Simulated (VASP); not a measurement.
# H3C2N in VASP: notebook

The runs below take H3C2N through single point, with PBE+D3(BJ).

Everything below comes from runs of VASP 6.6.1. Logs are shortened: lines on timing, memory, paths and dates and some standing lists are left out, and cuts for length are marked.

## Step 1: The cell of the first run

The cell holds a disordered packing, 36 atoms: a = 8.052 Å, b = 8.052 Å, c = 8.052 Å, α = 90.00°, β = 90.00°, γ = 90.00°.

## Step 2: Single point, PBE+D3(BJ)

INCAR

```
SYSTEM = H3C2N
PREC     = Accurate       ! precision mode
ENCUT    = 520            ! plane-wave cutoff, eV
EDIFF    = 1E-6           ! SCF threshold, eV
ISMEAR   = -1             ! smearing method
SIGMA    = 0.05           ! smearing width, eV
LREAL    = Auto         
LASPH    = .True.         ! aspherical terms in the spheres
NELM     = 120            ! most SCF steps
ALGO     = Normal         ! electronic algorithm
ISIF     = 2              ! what is computed and relaxed
LWAVE    = .False.        ! write WAVECAR
LCHARG   = .False.        ! write CHGCAR
GGA      = PE             ! functional
IVDW     = 12             ! dispersion correction
NBANDS   = 72             ! bands
GGA_COMPAT= .False.
```

KPOINTS

```
Automatic mesh
0
Gamma
  1 1 1
  0 0 0
```

POSCAR

```
H3C2N
1.0
    8.0517480000      0.0000000000      0.0000000000
    0.0000000000      8.0517480000      0.0000000000
    0.0000000000      0.0000000000      8.0517480000
C N H
12 6 18
Direct
    0.7415284234      0.7115349363      0.2419847218
    0.5979571144      0.6023785146      0.2582917399
    0.2218151885      0.1204955744      0.9436087667
    0.2994753437      0.0258080606      1.0738786162
    0.6449407011      0.3658957036      0.8384887356
    0.8033535078      0.4098985711      0.9182850730
    0.1095290116      0.3399013481      0.3798057267
    0.2389915829      0.3249232341      0.5015556870
    0.6326576540      0.0634148014      0.4530320621
    0.5711058021     -0.0206787396      0.6064521642
    0.2597820995      0.6671718986      0.8459653730
    0.1404539735      0.7066415889      0.7181421972
    0.4807651705      0.5216755418      0.2648617418
    0.3600708815     -0.0664327796      1.1671875473
    0.9196760753      0.4538641796      0.9942809934
    0.3346354108      0.3276058814      0.6106375907
    0.5512219210     -0.0820939751      0.7338033928
    0.0392337167      0.7289721437      0.6163009573
    0.8411962222      0.6806596530      0.3355793053
    0.7824263750      0.6797033390      0.1139255724
    0.7139070920      0.8504240321      0.2555594139
    0.1797249492      0.2437979927      0.9811285698
    0.2914274019      0.1349396429      0.8287144605
    0.1015804270      0.0439035101      0.9146461116
    0.5521409761      0.4578260522      0.8642346979
    0.6502190580      0.3214954070      0.7066415889
    0.5943554120      0.2644643126      0.9138636728
    0.1613190080      0.2893905771      0.2586767494
    0.0021361821      0.2627876580      0.4274475555
    0.0639240076      0.4670538621      0.3708138904
    0.6468533292      0.2018567894      0.4657001188
    0.7684915127      0.0309746405      0.4269259296
    0.5532463261      0.0337318058      0.3513771171
    0.2137548269      0.6616078894      0.9795512726
    0.3034993147      0.5430497825      0.8231504513
    0.3724657056      0.7451673848      0.8542120295
```

Potentials or basis: VASP PAW PBE potentials, release 64 (C, N, H).

Command:

```sh
$ cat potpaw_PBE.64/C/POTCAR potpaw_PBE.64/N/POTCAR potpaw_PBE.64/H/POTCAR > POTCAR
$ mpirun -np 1 vasp_gam > vasp.out
```

OUTCAR:

```text
SYSTEM = H3C2N
   PREC = Accurate
   ENCUT = 520
   EDIFF = 1E-6
   ISMEAR = -1
   LREAL = Auto
   LASPH = .True.
   NELM = 120
   ISIF = 2
   GGA = PE
   IVDW = 12
 IVDW          = 12

 ion  position               nearest neighbor table
   1  0.742  0.712  0.242-  20 1.11  19 1.13  21 1.15   2 1.46
   2  0.598  0.602  0.258-  13 1.15   1 1.46
   3  0.222  0.120  0.944-  23 1.09  22 1.09  24 1.17   4 1.44
   4  0.299  0.026  0.074-  14 1.16   3 1.44
   5  0.645  0.366  0.838-  25 1.07  27 1.10  26 1.12   6 1.47
   6  0.803  0.410  0.918-  15 1.17   5 1.47
   7  0.110  0.340  0.380-  30 1.09  29 1.13  28 1.14   8 1.44
   8  0.239  0.325  0.502-  16 1.17   7 1.44
   9  0.633  0.063  0.453-  33 1.07  31 1.13  32 1.14  10 1.49
  10  0.571  0.979  0.606-  17 1.15   9 1.49
  11  0.260  0.667  0.846-  35 1.08  36 1.11  34 1.14  12 1.44
  12  0.140  0.707  0.718-  18 1.17  11 1.44
  13  0.481  0.522  0.265-   2 1.15
  14  0.360  0.934  0.167-   4 1.16
  15  0.920  0.454  0.994-   6 1.17
  16  0.335  0.328  0.611-   8 1.17
  17  0.551  0.918  0.734-  10 1.15
[... 17 lines left out ...]
  35  0.303  0.543  0.823-  11 1.08
  36  0.372  0.745  0.854-  11 1.11

  LATTYP: Found a simple cubic cell.
 ALAT       =     8.0517480000

  Lattice vectors:

 A1 = (   8.0517480000,   0.0000000000,   0.0000000000)
 A2 = (   0.0000000000,   8.0517480000,   0.0000000000)
 A3 = (   0.0000000000,   0.0000000000,   8.0517480000)

Analysis of symmetry for initial positions (statically):
=====================================================================
 Subroutine PRICEL returns:
 Original cell was already a primitive cell.

 Routine SETGRP: Setting up the symmetry group for a
 simple cubic supercell.

 Subroutine GETGRP returns: Found  1 space group operations
 (whereof  1 operations were pure point group operations)
 out of a pool of 48 trial point group operations.

The static configuration has the point symmetry C_1 .

Analysis of symmetry for dynamics (positions and initial velocities):
=====================================================================
 Subroutine PRICEL returns:
 Original cell was already a primitive cell.

 Routine SETGRP: Setting up the symmetry group for a
 simple cubic supercell.

 Subroutine GETGRP returns: Found  1 space group operations
 (whereof  1 operations were pure point group operations)
 out of a pool of 48 trial point group operations.

The dynamic configuration has the point symmetry C_1 .

 Subroutine INISYM returns: Found  1 space group operations
 (whereof  1 operations are pure point group operations),
 and found     1 'primitive' translations
[... 145 lines left out ...]
   ISIF   =      2    stress and relaxation
   ISYM   =      2    0-nonsym 1-usesym 2-fastsym
   POTIM  = 0.5000    time-step for ionic-motion
   TEBEG  =    0.0;   TEEND  =   0.0 temperature during run
   PSTRESS=    0.0 pullay stress
   NELECT =      96.0000    total number of electrons
   NUPDOWN=      -1.0000    fix difference up-down
   EMIN   =  10.00;   EMAX   =-10.00  energy-range for DOS
   EFERMI =   0.00;   METHOD = LEGACY
   ISMEAR =    -1;   SIGMA  =   0.05  broadening in eV -4-tet -1-fermi 0-gaus
   EFERMI_NEDOS =   21; number of points for ismear=-14 and -15
   IALGO  =     38    algorithm
   IMIX   =      4    mixing-type and parameters
     AMIX     =   0.40;   BMIX     =  1.00
     AMIX_MAG =   1.60;   BMIX_MAG =  1.00
  volume/ion in A,a.u.               =      14.50        97.85
  Fermi-wavevector in a.u.,A,eV,Ry     =   0.930983  1.759303 11.792568  0.866729
  Thomas-Fermi vector in A             =   2.057429
   LORBIT       =      0    0 simple, 1 ext, 2 COOP (PROOUT), +10 PAW based schemes
   GGA     = PE    functional components
   LHFCALC =     F    Hartree Fock is set to
   AEXX    =    0.0000 exact exchange contribution
   IVDW    =    12    specifies the selected vdW correction
   LEPSILON=     F    determine dielectric tensor
   LRPA    =     F    only Hartree local field effects (RPA)
 non-spin polarized calculation
  energy-cutoff  :      520.00
  volume of cell :      522.00
 maximum number of plane-waves:      6999
 NGX is ok and might be reduce to    60

 number of electron      96.0000003 magnetization

 Free energy of the ion-electron system (eV)
  ---------------------------------------------------
  ext. energy  EPLUGINS =         0.00000000
  ---------------------------------------------------
  free energy    TOTEN  =      -220.18055908 eV

  energy without entropy =     -220.18055908  energy(sigma->0) =     -220.18055908

 E-fermi :  -3.3158     XC(G=0):  -6.2209

 val. band max:       -4.5635629047   @ k =   0.0000   0.0000   0.0000
 cond. band min:       1.4366914002   @ k =   0.0000   0.0000   0.0000
 fundamental gap:      6.0002543049
 Fermi energy:        -3.3158263186

 k-point     1 :       0.0000    0.0000    0.0000
  band No.  band energies     occupation
      1     -19.8037      2.00000
      2     -19.7130      2.00000
      3     -19.6430      2.00000
      4     -19.5734      2.00000
      5     -19.4688      2.00000
      6     -19.2466      2.00000
[... 52 lines left out ...]
     59       2.9130      0.00000
     60       2.9529      0.00000
 [bands above 60 left out]

------------------------ aborting loop because EDIFF is reached ----------------------------------------

 Edisp (eV)   -1.59806

 E8    (eV) :    -0.3803

  FORCE on cell =-STRESS in cart. coord.  units (eV):
  Direction    XX          YY          ZZ          XY          YZ          ZX
  --------------------------------------------------------------------------------------
  -------------------------------------------------------------------------------------
  Total      -3.75612    -0.82190    -3.76510    -1.78676    -0.76650    -0.68373
  in kB     -11.52869    -2.52266   -11.55623    -5.48410    -2.35262    -2.09859
  external pressure =       -8.54 kB  Pullay stress =        0.00 kB

 VOLUME and BASIS-vectors are now :
 -----------------------------------------------------------------------------
  energy-cutoff  :      520.00
  volume of cell :      522.00
      direct lattice vectors                 reciprocal lattice vectors
     8.051748000  0.000000000  0.000000000     0.124196634  0.000000000  0.000000000
     0.000000000  8.051748000  0.000000000     0.000000000  0.124196634  0.000000000
     0.000000000  0.000000000  8.051748000     0.000000000  0.000000000  0.124196634

 POSITION                                       TOTAL-FORCE (eV/Angst)
 -----------------------------------------------------------------------------------
      5.97060      5.72910      1.94840         0.323084      0.328156      0.043352
      4.81460      4.85020      2.07970         1.698949      2.033687      0.378370
      1.78600      0.97020      7.59770        -2.296384     -0.991324     -0.183245
      2.41130      0.20780      0.59485         0.377366      0.037493     -0.456037
      5.19290      2.94610      6.75130         0.814188     -1.167150      0.377363
      6.46840      3.30040      7.39380        -0.056363      0.407735     -0.020880
[... 28 lines left out ...]
      2.44370      4.37250      6.62780         0.205075     -0.798617     -0.339767
      2.99900      5.99990      6.87790        -0.397639      0.200015     -0.551756
 -----------------------------------------------------------------------------------
    total drift:                               -0.004200      0.020406      0.025199

  FREE ENERGIE OF THE ION-ELECTRON SYSTEM (eV)
  ---------------------------------------------------
  free  energy   TOTEN  =      -221.7786205500 eV

  energy  without entropy=     -221.7786205499  energy(sigma->0) =     -221.77862055
```

OSZICAR:

```text
N       E                     dE             d eps       ncg     rms          rms(c)
DAV:   1     0.717939073572E+03    0.71794E+03   -0.46692E+04   144   0.117E+03
DAV:   2    -0.146453903612E+03   -0.86439E+03   -0.82300E+03   200   0.265E+02
DAV:   3    -0.239718174944E+03   -0.93264E+02   -0.92572E+02   176   0.951E+01
DAV:   4    -0.242102737674E+03   -0.23846E+01   -0.23726E+01   176   0.180E+01
DAV:   5    -0.242175240771E+03   -0.72503E-01   -0.72458E-01   184   0.290E+00    0.265E+01
DAV:   6    -0.223784672973E+03    0.18391E+02   -0.35250E+01   176   0.182E+01    0.142E+01
DAV:   7    -0.220699051984E+03    0.30856E+01   -0.66982E+00   176   0.875E+00    0.723E+00
DAV:   8    -0.220205180104E+03    0.49387E+00   -0.14674E+00   176   0.439E+00    0.271E+00
DAV:   9    -0.220176690916E+03    0.28489E-01   -0.18630E-01   176   0.154E+00    0.701E-01
DAV:  10    -0.220178863357E+03   -0.21724E-02   -0.24890E-02   160   0.677E-01    0.280E-01
DAV:  11    -0.220180850206E+03   -0.19868E-02   -0.77097E-03   160   0.352E-01    0.146E-01
DAV:  12    -0.220180950595E+03   -0.10039E-03   -0.13493E-03   160   0.180E-01    0.619E-02
DAV:  13    -0.220180661235E+03    0.28936E-03   -0.10322E-03   160   0.134E-01    0.422E-02
DAV:  14    -0.220180596675E+03    0.64560E-04   -0.25847E-04   176   0.579E-02    0.223E-02
DAV:  15    -0.220180565829E+03    0.30846E-04   -0.69197E-05   160   0.316E-02    0.138E-02
DAV:  16    -0.220180559745E+03    0.60838E-05   -0.16913E-05   184   0.151E-02    0.524E-03
DAV:  17    -0.220180559078E+03    0.66717E-06   -0.69449E-06   160   0.107E-02
   1 F= -.22177862E+03 E0= -.22177862E+03  d E =-.582661E-10
```

Run time: 2 min. Hardware: 1 thread of Intel Xeon 8481C, shared host; peak memory 0.47 GiB.

Results:

```yaml
Free_energy: -221.7786 eV
Pressure: -0.9 GPa
Largest_force: 3.398 eV/Å
Band_gap_on_the_k_mesh: 6.00 eV
Dispersion_energy_per_atom: -0.044 eV
```

Forces in eV/Å, atoms in the order of the input:
```
C    0.323  0.328  0.043
C    1.699  2.034  0.378
C   -2.296 -0.991 -0.183
C    0.377  0.037 -0.456
C    0.814 -1.167  0.377
C   -0.056  0.408 -0.021
C   -0.310 -1.475 -0.520
C    0.373  0.717  0.983
C    1.630  0.554  1.374
C    1.643  1.698 -2.443
C    0.258  0.091  1.706
C   -0.329  0.165  0.179
N   -1.783 -1.570 -0.023
N    0.139  0.092  0.418
N   -0.494 -0.507 -0.575
N   -0.163 -0.356 -0.422
N   -0.559 -0.811  1.569
N    0.321  0.015  0.170
H   -0.602  0.103 -0.649
H    0.468  0.579  0.453
H   -0.066 -1.649 -0.338
H   -0.020  0.148  0.236
H    0.408 -0.226 -0.077
H    1.338  1.059  0.072
H   -0.263  1.033 -0.460
H    0.052  0.660  0.849
H    0.119 -0.554 -0.107
H   -0.816  0.567  0.841
H    0.649  0.300 -0.639
H    0.248  0.251 -0.202
H   -0.815 -0.681  0.186
H   -1.277 -0.377  0.333
H   -0.543 -0.115 -0.914
H   -0.275  0.242 -1.247
H    0.205 -0.799 -0.340
H   -0.398  0.200 -0.552
```

Levels at points of the mesh, in eV from the valence-band top:
| k point | band 45 | band 46 | band 47 | band 48 | band 49 | band 50 | band 51 | band 52 |
| --- | --- | --- | --- | --- | --- | --- | --- | --- |
| (0.00, 0.00, 0.00) | -0.21 | -0.11 | -0.05 | 0.00 | 6.00 | 6.58 | 6.78 | 6.88 |

Caveat: the k points lie up to 0.78 Å⁻¹ apart; the atoms stand as in a frame of molecular dynamics.

(Part 1 of 2 ends here.)
